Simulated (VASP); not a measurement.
CsBa3:

```xyz
4
Lattice="6.6044 0.0000 0.0000 0.0000 6.6044 0.0000 0.0000 0.0000 6.6044" Properties=species:S:1:pos:R:3 pbc="T T T"
Cs    0.0000    0.0000    0.0000
Ba    0.0000    3.3022    3.3022
Ba    3.3022    0.0000    3.3022
Ba    3.3022    3.3022    0.0000
```

Base run:

- Program: VASP 6.6.1
- Functional: PBEsol
- Potentials or basis: VASP PAW PBE potentials, release 64 (Cs_sv, Ba_sv)
- Cutoff: 520 eV
- k mesh: 4 × 4 × 4
- Occupations: fermi-dirac, width 0.1 eV
- Spin: no spin polarisation

Its results: band gap on the k mesh zero (an odd number of electrons rules out a gap without spin polarisation); pressure -0.5 GPa.

Q: The run is repeated on the same cell with these changes: functional from PBEsol to LDA; potentials or basis from VASP PAW PBE potentials, release 64 (Cs_sv, Ba_sv) to VASP PAW LDA potentials, release 64 (Cs_sv, Ba_sv). What comes out?

A: Band gap on the k mesh zero (an odd number of electrons rules out a gap without spin polarisation); pressure -1.0 GPa.

Caveats: spin-orbit coupling is left out, which moves the levels of the heavy elements; the PAW data sets were made with another functional, which shifts forces and pressure a little (at least some runs).

Wall time of the runs with 4 atoms in the input: LDA single point, 72 s; PBEsol single point, 77 s. They ran on one MPI rank of Intel Xeon Platinum 8375C (Ice Lake). Launch command: `mpirun -np 1 vasp_std > vasp.out`. The times give a sense of scale, and aren't a controlled comparison. The hosts were shared, so the times are rough.
